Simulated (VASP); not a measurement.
TeW:

```
Te W
1.0
     4.06002    0.00000    0.00000
    -2.03001    3.51608    0.00000
     0.00000    0.00000    4.21435
Te W
1 1
Direct
  0.66667 0.33333 0.50000
  0.00000 0.00000 0.00000
```

The cell was generated, and may not be a known phase.

| Property | Result |
| --- | --- |
| Program | VASP 6.6.1 |
| Task | relaxation of cell and atoms |
| Functional | PBE |
| Potentials or basis | VASP PAW PBE potentials, release 64 (Te, W_sv) |
| Cutoff | 500 eV |
| k mesh | 6 × 6 × 5 |
| Occupations | gaussian, width 0.2 eV |
| Spin | no spin polarisation |

At the start: pressure -21.2 GPa; volume 30.08 Å³/atom.

How do energy, volume and symmetry change on relaxing?

Over 5 steps the energy falls by 933.5 meV/atom and the volume is 20.64 Å³/atom (-31.4 %); space group P-6m2 (No. 187, to 0.1 Å) before and after.

The path:
```
step  energy change (eV)  largest force (eV/Å)  pressure (GPa)  volume (Å³)
   1              0.0000                0.0000          -21.20        60.16
   2             -0.1240                0.0000           73.55        31.71
   3             -1.8595                0.0000           -2.82        42.16
   4             -1.8662                0.0000           -1.01        41.61
   5             -1.8670                0.0000            0.14        41.29
```

Final structure:
```cif
data_structure
_symmetry_space_group_name_H-M 'P 1'
_symmetry_Int_Tables_number 1
_cell_length_a 3.6136
_cell_length_b 3.6136
_cell_length_c 3.6508
_cell_angle_alpha 90.000
_cell_angle_beta 90.000
_cell_angle_gamma 120.000
_cell_volume 41.29
loop_
_atom_site_label
_atom_site_type_symbol
_atom_site_fract_x
_atom_site_fract_y
_atom_site_fract_z
_atom_site_occupancy
Te1 Te 0.66667 0.33333 0.50000 1
W1 W 0.00000 0.00000 0.00000 1
```

Caveat: the volume moved by over 15 % at a fixed basis, so the end points are rough.

Timing: the PBE cell relaxation behind this (2 atoms in its input) took 54 s (wall time) on one MPI rank of Intel Xeon 8481C. Launch command: `mpirun -np 1 vasp_std > vasp.out`. The host was shared, so the time is rough.
